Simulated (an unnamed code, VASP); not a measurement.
CoCN in VASP and in the unnamed code

File INCAR:

```
  PREC = Accurate
  ENCUT = 600
  EDIFF = 1E-6
  ISMEAR = -1
  SIGMA = 0.05
  LREAL = F
  LASPH = T
  NELM = 200
  ALGO = Normal
  ISIF = 2
  LWAVE = F
  LCHARG = F
  ISPIN = 2
  MAGMOM = 2 0 0
  LORBIT = 11
  LMAXMIX = 4
  LDAU = T
  LDAUTYPE = 2
  LDAUL = 2 -1 -1
  LDAUU = 8 0 0
  LDAUJ = 0 0 0
  LDAUPRINT = 1
  GGA = PS
  NBANDS = 20
  GGA_COMPAT = F
```

KPOINTS

```
Automatic mesh
0
Gamma
  11 11 11
```

File POSCAR:

```
CoCN
1.0
    1.4019882300      0.8094382820      3.6070378002
   -1.4019882300      0.8094382820      3.6070378002
    0.0000000000     -1.6188765640      3.6070378002
Co N C
1 1 1
Direct
    0.0025050000      0.0025050000      0.0025050000
    0.5618340000      0.5618340000      0.5618340000
    0.4448776700      0.4448776700      0.4448776700
```

Contents of input.yaml:

```yaml
crystal:
  lattice:
    - [1.40198823, 0.809438282, 3.6070378002]
    - [-1.40198823, 0.809438282, 3.6070378002]
    - [0.0, -1.618876564, 3.6070378002]
  atoms:
    - { symbol: Co, position: [0.002505, 0.002505, 0.002505], spin: 2.0 }
    - { symbol: "N", position: [0.561834, 0.561834, 0.561834] }
    - { symbol: C, position: [0.44487767, 0.44487767, 0.44487767] }
kpoints:
  mp_grid: { grid: [11, 11, 11] }
scf:
  occupations: { method: fermi_dirac, width: 0.05 }
hamiltonian:
  xc: pbesol
  pseudopotentials: { kind: all_electron, lapw: { basis_error: 0.002 } }
  hubbard:
    sites: [{ species: Co, l: d, u_eff: 8 }]
    double_counting: fll
    projectors: ortho-atomic
magnetization:
  spin_polarized: true
output:
  forces: true
  stress: true
  eigenvalues: true
  dos: { projected: false, de: 0.1, e_range: [-20, 10] }
  hubbard: {}
```

Alike in both runs: functional PBEsol; k mesh 11 × 11 × 11; occupations fermi-dirac, width 0.05 eV; collinear spin; Hubbard terms Co d U = 8.0 eV.

```csv
,VASP,unnamed code
version,VASP 6.6.1,unnamed code
potentials or method,"VASP PAW PBE potentials, release 64 (Co, N, C), cutoff 600 eV","all-electron LAPW, scalar-relativistic"
task,single point,density of states
```

The unnamed code gave:

```
gap on the k mesh at the Fermi level (eV)                     : 0.15
least direct gap on the mesh (eV)                             : 0.23
pressure (GPa)                                                : 25.6
traceless stress, the component that is largest in VASP (GPa) : -20.97
rms of the force components (eV/Å)                            : 3.103
net moment per atom (μB)                                      : 0.67
size of the moment on the site where the two differ most (μB) : 1.60
```

**Question.** What did VASP give for the same quantities?

**Answer.** gap on the k mesh at the Fermi level (eV): 0.49; least direct gap on the mesh (eV): 0.54; pressure (GPa): 13.7; traceless stress, the component that is largest in VASP (GPa): -19.02; rms of the force components (eV/Å): 2.819; net moment per atom (μB): 0.67; size of the moment on the site where the two differ most (μB): 1.93.

VASP's potentials were made for PBE, not for PBEsol. Site moments also hang on the region over which each program counts them. The programs project onto different local orbitals, so the same U acts differently, and such runs can settle in different states. Atom by atom the forces differ by 0.289 eV/Å (rms over components). The unnamed code ran all-electron here, and VASP with PAW potentials.

Noted on the unnamed code's run: the magnetic state may not be the lowest; U is the effective U less J, on atomic orbitals that reach past the spheres.

How long it took:

- unnamed code: 279 s of wall time on 4 threads of an Arm Neoverse V2, started by `dft run input.yaml --threads 4 --pin off --max-ram 12288MiB --backend cpu --events-out ev --progress --plain --runs-dir out`.

Each run was timed once on a shared host, so it is rough. A time includes anything else that the run computed. The unnamed code was a development build. These times show the scale of the cost.
